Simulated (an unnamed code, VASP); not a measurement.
**Na: VASP beside the unnamed code**

```
Na
1.0
     0.00000    3.88386    3.88386
     3.88386    0.00000    3.88386
     3.88386    3.88386    0.00000
Na
2
Cartesian
  0.9710 0.9710 0.9710
  6.7967 6.7967 6.7967
```

Alike in both runs: functional RPBE; k mesh 8 × 8 × 8; occupations fermi-dirac, width 0.1 eV; no spin polarisation.

The unnamed code relaxed the structure, and its values are those at the end. VASP's run is a single point on that final structure, the one shown.

|  | VASP | unnamed code |
| --- | --- | --- |
| version | VASP 6.6.1 | unnamed code |
| potentials or method | VASP PAW PBE potentials, release 64 (Na_pv) | plane waves (420 eV) with PAW, scalar-relativistic |
| plane-wave cutoff (eV) | 500 | 420 |
| valence electrons in the cell | 14 | 18 |

```csv
,VASP,unnamed code,unnamed code less VASP
pressure (GPa),0.0,0.0,+0.02
```

VASP's potentials were made for PBE, not for RPBE. VASP's potentials hold 14 valence electrons a cell and the unnamed code's 18, so a difference there can come from the potentials and not from the codes.
